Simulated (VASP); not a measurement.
## Ru: relaxation of shape and atoms at fixed volume with PBEsol

Ru:

```
Ru
1.0
     2.31790    0.00000    0.00000
    -1.15895    2.00736    0.00000
     0.00000    0.00000    3.66400
Ru
2
Direct
  0.33333 0.66667 0.25000
  0.66667 0.33333 0.75000
```

| Quantity | Value |
| --- | --- |
| Program | VASP 6.6.1 |
| Task | relaxation of shape and atoms at fixed volume |
| Functional | PBEsol |
| Potentials or basis | VASP PAW PBE potentials, release 64 (Ru_pv) |
| Cutoff | 600 eV |
| k mesh | 18 × 18 × 10 |
| Occupations | fermi-dirac, width 0.05 eV |
| Spin | no spin polarisation |
| Dipole correction | no |
| Further INCAR settings | ALGO = Normal; EDIFF = 1e-06; IBRION = 2; EDIFFG = -0.005; NSW = 50; ISIF = 4 |

The energy gained by relaxing is 6.5 meV/atom. The ionic steps are 6, the pressure after relaxing is 435.5 GPa and the band gap on the k mesh is zero (bands 14 and 15 overlap by 6.46 eV).

The path:
```csv
step,energy change (eV),largest force (eV/Å),pressure (GPa),volume (Å³)
1,0.0000,0.0000,436.35,17.05
2,0.1841,0.0000,437.26,17.05
3,-0.0129,0.0000,435.53,17.05
4,-0.0129,0.0000,435.53,17.05
5,-0.0129,0.0000,435.54,17.05
6,-0.0129,0.0000,435.53,17.05
```

Final structure:
```yaml
crystal:
  lattice:
    - [2.30702, 0.00000, 0.00000]
    - [-1.15351, 1.99794, 0.00000]
    - [0.00000, 0.00000, 3.69865]
  atoms:
    - { symbol: Ru, position: [0.33333, 0.66667, 0.25000] }
    - { symbol: Ru, position: [0.66667, 0.33333, 0.75000] }
```

Levels at points of the mesh, in eV from the Fermi level:
```csv
k point,band 10,band 11,band 12,band 13,band 14,band 15,band 16,band 17,band 18
"(0.00, 0.00, 0.00)",-5.30,-5.13,-3.92,-3.92,-2.67,-2.67,2.12,2.12,2.76
"(0.50, 0.00, 0.00)",-5.91,-3.71,-2.72,-2.00,3.16,3.95,4.01,7.96,10.03
"(0.00, 0.00, 0.50)",-5.50,-5.50,-5.50,-3.84,-3.84,1.11,1.11,1.11,1.11
"(0.50, 0.00, 0.50)",-8.99,-2.14,-2.14,1.22,1.22,3.65,3.65,6.48,6.48
```

It took 2.8 min on 1 thread of Intel(R) Xeon(R) Platinum 8259CL CPU @ 2.50GHz (Skylake/Cascade Lake), with other jobs on the host, peak memory 0.19 GiB.

Caveat: the PAW data sets were made with another functional, which shifts forces and pressure a little.
